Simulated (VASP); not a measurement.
# WS2 (P6_3/mmc) in VASP: further runs

The runs below take WS2 through relaxation of shape and atoms at fixed volume, with PBEsol+D3(BJ).

All numbers are computed with VASP 6.6.1; they aren't measurements. Logs are shortened: lines on timing, memory, paths and dates and some standing lists are left out, and cuts for length are marked.

### 1 The cell of the first run

It takes space group P6_3/mmc (No. 194, hexagonal). Conventional cell: a = 3.064 Å, b = 3.064 Å, c = 11.438 Å, α = 90.00°, β = 90.00°, γ = 120.00°. Within 3.1 Å of W (site symmetry -6m2) lie 6 S at 2.36 Å and 6 W at 3.06 Å. Within 3.2 Å of S (site symmetry 3m) lie 3 W at 2.36 Å and 10 S at 3.06 to 3.15 Å.

### 2 Relaxation of shape and atoms at fixed volume, PBEsol+D3(BJ) (15.50 Å³/atom)

Contents of INCAR:

```
SYSTEM = WS2
PREC = Accurate ; ENCUT = 600
EDIFF = 1E-7 ; ISMEAR = 0
SIGMA = 0.02 ; LREAL = .False.
LASPH = .True. ; NELM = 60
ALGO = Normal ; ISIF = 4
LWAVE = .False. ; LCHARG = .False.
GGA = PS ; IVDW = 12
IBRION = 2 ; NSW = 50
EDIFFG = -0.01
```

Contents of KPOINTS:

```
regular mesh
0
Gamma
  12 12 4
  0 0 0
```

Contents of POSCAR:

```
WS2
1.0
    3.0636551909      0.0000000000      0.0000000000
   -1.5318275955      2.6532032238      0.0000000000
    0.0000000000      0.0000000000     11.4377043699
W S
2 4
Direct
    0.3333333333      0.6666666667      0.2500000000
    0.6666666667      0.3333333333      0.7500000000
    0.3333333333      0.6666666667      0.6137681954
    0.6666666667      0.3333333333      0.1137681954
    0.3333333333      0.6666666667      0.8862318046
    0.6666666667      0.3333333333      0.3862318046
```

Potentials or basis: VASP PAW PBE potentials, release 64 (W_sv, S).

The run is started by

```
cat potpaw_PBE.64/W_sv/POTCAR potpaw_PBE.64/S/POTCAR > POTCAR
mpirun -np 1 vasp_std > vasp.out
```

OUTCAR:

```text
SYSTEM = WS2
   PREC = Accurate
   ENCUT = 600
   EDIFF = 1E-7
   ISMEAR = 0
   LREAL = .False.
   LASPH = .True.
   NELM = 60
   ISIF = 4
   GGA = PS
   IVDW = 12
   IBRION = 2
   NSW = 50
   EDIFFG = -0.01
 IVDW          = 12

 ion  position               nearest neighbor table
   1  0.333  0.667  0.250-   4 2.36   6 2.36   4 2.36   6 2.36   4 2.36   6 2.36
   2  0.667  0.333  0.750-   3 2.36   5 2.36   3 2.36   5 2.36   3 2.36   5 2.36
   3  0.333  0.667  0.614-   2 2.36   2 2.36   2 2.36
   4  0.667  0.333  0.114-   1 2.36   1 2.36   1 2.36
   5  0.333  0.667  0.886-   2 2.36   2 2.36   2 2.36
   6  0.667  0.333  0.386-   1 2.36   1 2.36   1 2.36

  LATTYP: Found a hexagonal cell.
 ALAT       =     3.0636551909
 C/A-ratio  =     3.7333523707

  Lattice vectors:

 A1 = (   3.0636551909,   0.0000000000,   0.0000000000)
 A2 = (  -1.5318275955,   2.6532032238,   0.0000000000)
 A3 = (   0.0000000000,   0.0000000000,  11.4377043699)

Analysis of symmetry for initial positions (statically):
=====================================================================
 Subroutine PRICEL returns:
 Original cell was already a primitive cell.

 Routine SETGRP: Setting up the symmetry group for a
 hexagonal supercell.

 Subroutine GETGRP returns: Found 24 space group operations
 (whereof 12 operations were pure point group operations)
 out of a pool of 24 trial point group operations.

The static configuration has the point symmetry D_3d.
 The point group associated with its full space group is D_6h.

Analysis of symmetry for dynamics (positions and initial velocities):
=====================================================================
 Subroutine PRICEL returns:
 Original cell was already a primitive cell.

 Routine SETGRP: Setting up the symmetry group for a
 hexagonal supercell.

 Subroutine GETGRP returns: Found 24 space group operations
 (whereof 12 operations were pure point group operations)
 out of a pool of 24 trial point group operations.

The dynamic configuration has the point symmetry D_3d.
 The point group associated with its full space group is D_6h.

 Subroutine INISYM returns: Found 24 space group operations
 (whereof 12 operations are pure point group operations),
 and found     1 'primitive' translations

----------------------------------------------------------------------------------------

                                     Primitive cell

  volume of cell :      92.9714

  direct lattice vectors                    reciprocal lattice vectors
     3.063655191  0.000000000  0.000000000     0.326407490  0.188451452  0.000000000
    -1.531827596  2.653203224  0.000000000     0.000000000  0.376902904  0.000000000
[... 79 lines left out ...]
   dimension x,y,z NGXF=    48 NGYF=   48 NGZF=  192
   ions per type =               2   4
   NGX,Y,Z   is equivalent  to a cutoff of  13.02, 13.02, 13.95 a.u.
   NGXF,Y,Z  is equivalent  to a cutoff of  26.05, 26.05, 27.91 a.u.
 SYSTEM =  WS2
   PREC   = accura    normal or accurate (medium, high low for compatibility)
   ISTART =      0    job   : 0-new  1-cont  2-samecut
   ICHARG =      2    charge: 1-file 2-atom 10-const
   ISPIN  =      1    spin polarized calculation?
   LNONCOLLINEAR =      F non collinear calculations
   LSORBIT =      F    spin-orbit coupling
   LASPH  =      T    aspherical Exc in radial PAW
   ENCUT  =  600.0 eV  44.10 Ry    6.64 a.u.   6.12  6.12 22.84*2*pi/ulx,y,z
   NELM   =     60;   NELMIN=  2; NELMDL= -5     # of ELM steps
   EDIFF  = 0.1E-06   stopping-criterion for ELM
   LREAL  =      F    real-space projection
   EDIFFG = -.1E-01   stopping-criterion for IOM
   NSW    =     50    number of steps for IOM
   IBRION =      2    ionic relax: 0-MD 1-quasi-New 2-CG
   NFREE  =      1    steps in history (QN), initial steepest desc. (CG)
   ISIF   =      4    stress and relaxation
   ISYM   =      2    0-nonsym 1-usesym 2-fastsym
   POTIM  = 0.5000    time-step for ionic-motion
   TEBEG  =    0.0;   TEEND  =   0.0 temperature during run
   PSTRESS=    0.0 pullay stress
   NELECT =      52.0000    total number of electrons
   NUPDOWN=      -1.0000    fix difference up-down
   EMIN   =  10.00;   EMAX   =-10.00  energy-range for DOS
   EFERMI =   0.00;   METHOD = LEGACY
   ISMEAR =     0;   SIGMA  =   0.02  broadening in eV -4-tet -1-fermi 0-gaus
   EFERMI_NEDOS =   21; number of points for ismear=-14 and -15
   IALGO  =     38    algorithm
   IMIX   =      4    mixing-type and parameters
     AMIX     =   0.40;   BMIX     =  1.00
     AMIX_MAG =   1.60;   BMIX_MAG =  1.00
  volume/ion in A,a.u.               =      15.50       104.57
  Fermi-wavevector in a.u.,A,eV,Ry     =   1.348837  2.548933 24.753919  1.819362
  Thomas-Fermi vector in A             =   2.476473
   LORBIT       =      0    0 simple, 1 ext, 2 COOP (PROOUT), +10 PAW based schemes
   GGA     = PS    functional components
   LHFCALC =     F    Hartree Fock is set to
   AEXX    =    0.0000 exact exchange contribution
   IVDW    =    12    specifies the selected vdW correction
   LEPSILON=     F    determine dielectric tensor
   LRPA    =     F    only Hartree local field effects (RPA)
 conjugate gradient relaxation of ions
 non-spin polarized calculation
 Gauss-broadening in eV      SIGMA  =   0.02
  energy-cutoff  :      600.00
  volume of cell :       92.97
 maximum number of plane-waves:      3138
   NGX = 13   NGY = 13   NGZ = 45

--------------------------------------- Ionic step        1  -------------------------------------------

 number of electron      52.0000003 magnetization

 Free energy of the ion-electron system (eV)
  ---------------------------------------------------
  ext. energy  EPLUGINS =         0.00000000
  ---------------------------------------------------
  free energy    TOTEN  =       -50.14665343 eV

  energy without entropy =      -50.14665343  energy(sigma->0) =      -50.14665343

------------------------ aborting loop because EDIFF is reached ----------------------------------------

 Edisp (eV)   -2.66375

 E8    (eV) :    -1.7295
[... 167 lines left out ...]
--------------------------------------- Ionic step        5  -------------------------------------------

 number of electron      52.0000006 magnetization

 Free energy of the ion-electron system (eV)
  ---------------------------------------------------
  ext. energy  EPLUGINS =         0.00000000
  ---------------------------------------------------
  free energy    TOTEN  =       -50.17881058 eV

  energy without entropy =      -50.17881058  energy(sigma->0) =      -50.17881058

 E-fermi :   9.7580     XC(G=0): -11.9641

 val. band max:        9.4644963645   @ k =   0.0000   0.0000   0.0000
 cond. band min:       9.8768583262   @ k =   0.1667   0.1667   0.0000
 fundamental gap:      0.4123619617
 Fermi energy:         9.7580408654

 k-point     1 :       0.0000    0.0000    0.0000
  band No.  band energies     occupation
      1     -65.2548      2.00000
      2     -65.2547      2.00000
      3     -29.6022      2.00000
      4     -29.6019      2.00000
      5     -29.3232      2.00000
      6     -29.3232      2.00000
[... 805 lines left out ...]
     30      11.6030      0.00000
     31      12.3188      0.00000

 [... further k-points ...]

------------------------ aborting loop because EDIFF is reached ----------------------------------------

 Edisp (eV)   -2.66597

 E8    (eV) :    -1.7314
[... 29 lines left out ...]
  FREE ENERGIE OF THE ION-ELECTRON SYSTEM (eV)
  ---------------------------------------------------
  free  energy   TOTEN  =       -52.8447797595 eV

  energy  without entropy=      -52.8447797595  energy(sigma->0) =      -52.84477976

 reached required accuracy - stopping structural energy minimisation
```

Wall time 14 min (1 thread of Intel Xeon 8259CL, shared host); peak memory 0.35 GiB.

Results:

```yaml
Free_energy: -52.8448 eV
Energy_gained_by_relaxing: 5.7 meV/atom
Ionic_steps: 5
Pressure_after_relaxing: 5.9 GPa
Largest_force_after_relaxing: 0.003 eV/Å
Band_gap_on_the_k_mesh: 0.41 eV (least direct gap 1.76 eV)
Dispersion_energy_per_atom: -0.444 eV
```

Forces in eV/Å, atoms in the order of the input:
```
W    0.000  0.000  0.000
W    0.000  0.000  0.000
S    0.000  0.000 -0.003
S    0.000  0.000 -0.003
S    0.000  0.000  0.003
S    0.000  0.000  0.003
```

The path:
```tsv
step	energy change (eV)	largest force (eV/Å)	pressure (GPa)	volume (Å³)
1	0.0000	0.6101	9.57	92.97
2	-0.0243	0.1474	5.67	92.97
3	-0.0273	0.0381	6.62	92.97
4	-0.0340	0.0116	6.07	92.97
5	-0.0344	0.0034	5.93	92.97
```

Final structure:
```yaml
crystal:
  lattice:
    - [3.07367, 0.00000, 0.00000]
    - [-1.53683, 2.66188, 0.00000]
    - [0.00000, 0.00000, 11.36330]
  atoms:
    - { symbol: W, position: [0.33333, 0.66667, 0.25000] }
    - { symbol: W, position: [0.66667, 0.33333, 0.75000] }
    - { symbol: S, position: [0.33333, 0.66667, 0.61116] }
    - { symbol: S, position: [0.66667, 0.33333, 0.11116] }
    - { symbol: S, position: [0.33333, 0.66667, 0.88884] }
    - { symbol: S, position: [0.66667, 0.33333, 0.38884] }
```

Levels at points of the mesh, in eV from the valence-band top:
```
           k point  band 22  band 23  band 24  band 25  band 26  band 27  band 28  band 29  band 30  band 31
(0.00, 0.00, 0.00)    -2.31    -2.31    -1.91    -1.03     0.00     2.03     2.03     2.17     2.17     2.19
(0.50, 0.00, 0.00)    -3.10    -2.35    -2.28    -1.87    -1.75     2.27     2.36     2.46     2.87     3.04
(0.00, 0.00, 0.50)    -2.40    -2.40    -2.40    -0.27    -0.27     2.10     2.10     2.10     2.10     2.37
(0.50, 0.00, 0.50)    -3.46    -2.05    -2.05    -2.02    -2.02     2.40     2.40     2.72     2.72     3.28
```

Caveat: the PAW data sets were made with another functional, which shifts forces and pressure a little; spin-orbit coupling is left out, which moves the levels of the heavy elements.

### 3 Relaxation of shape and atoms at fixed volume, PBEsol+D3(BJ) (16.98 Å³/atom)

This run uses another cell than the first one, of 16.98 Å³/atom.

Contents of INCAR:

```
SYSTEM = WS2
ALGO     = Normal         ! electronic algorithm
EDIFF    = 1E-6           ! SCF threshold, eV
EDIFFG   = -0.01          ! ionic threshold
ENCUT    = 600            ! plane-wave cutoff, eV
GGA      = PS             ! functional
IBRION   = 2              ! ionic algorithm
ISIF     = 4              ! what is computed and relaxed
ISMEAR   = 0              ! smearing method
IVDW     = 12             ! dispersion correction
LASPH    = .True.         ! aspherical terms in the spheres
LCHARG   = .False.        ! write CHGCAR
LREAL    = .False.        ! projectors in reciprocal space
LWAVE    = .False.        ! write WAVECAR
NELM     = 60             ! most SCF steps
NSW      = 50             ! ionic steps
PREC     = Accurate       ! precision mode
SIGMA    = 0.02           ! smearing width, eV
```

Contents of KPOINTS:

```
k-points
0
Gamma
  12 12 4
  0 0 0
```

Contents of POSCAR:

```
WS2
1.0
    3.1455889047      0.0000000000      0.0000000000
   -1.5727944524      2.7241599013      0.0000000000
    0.0000000000      0.0000000000     11.8884183378
W S
2 4
Direct
    0.3333333333      0.6666666667      0.2500000000
    0.6666666667      0.3333333333      0.7500000000
    0.3333333333      0.6666666667      0.6164486908
    0.6666666667      0.3333333333      0.1164486908
    0.3333333333      0.6666666667      0.8835513092
    0.6666666667      0.3333333333      0.3835513092
```

Potentials or basis: VASP PAW PBE potentials, release 64 (W_sv, S).

The run is started by

```
cat potpaw_PBE.64/W_sv/POTCAR potpaw_PBE.64/S/POTCAR > POTCAR
mpirun -np 1 vasp_std > vasp.out
```

Run time: 6.9 min. Hardware: 1 thread of AMD EPYC 9R45 (Zen 5), shared host; peak memory 0.35 GiB.

It converged, with:

```yaml
Free_energy: -52.9317 eV
Energy_gained_by_relaxing: 5.1 meV/atom
Ionic_steps: 5
Pressure_after_relaxing: -1.7 GPa
Largest_force_after_relaxing: 0.005 eV/Å
Band_gap_on_the_k_mesh: 0.80 eV (least direct gap 1.89 eV)
Dispersion_energy_per_atom: -0.403 eV
```

Forces on the atoms (eV/Å):
```
W    0.000  0.000  0.000
W    0.000  0.000  0.000
S    0.000  0.000 -0.005
S    0.000  0.000 -0.005
S    0.000  0.000  0.005
S    0.000  0.000  0.005
```

Step by step:
```csv
step,energy change (eV),largest force (eV/Å),pressure (GPa),volume (Å³)
1,0.0000,0.4929,-5.05,101.87
2,-0.0205,0.0383,-2.43,101.87
3,-0.0209,0.0333,-2.77,101.87
4,-0.0289,0.0094,-2.11,101.87
5,-0.0303,0.0051,-1.67,101.87
```

Final structure:
```
W S
1.0
     3.13014    0.00000    0.00000
    -1.56507    2.71078    0.00000
     0.00000    0.00000   12.00603
W S
2 4
Direct
  0.33333 0.66667 0.25000
  0.66667 0.33333 0.75000
  0.33333 0.66667 0.61918
  0.66667 0.33333 0.11918
  0.33333 0.66667 0.88082
  0.66667 0.33333 0.38082
```

Levels at points of the mesh, in eV from the valence-band top:
```csv
k point,band 24,band 25,band 26,band 27,band 28,band 29
"(0.00, 0.00, 0.00)",-1.44,-1.37,0.00,2.28,2.28,2.30
"(0.50, 0.00, 0.00)",-1.87,-1.75,-1.63,2.33,2.39,2.52
"(0.00, 0.00, 0.50)",-2.26,-0.32,-0.32,2.27,2.27,2.27
"(0.50, 0.00, 0.50)",-1.90,-1.73,-1.73,2.36,2.36,2.77
```

Caveat: the PAW data sets were made with another functional, which shifts forces and pressure a little; spin-orbit coupling is left out, which moves the levels of the heavy elements. A k mesh can miss the band edges.
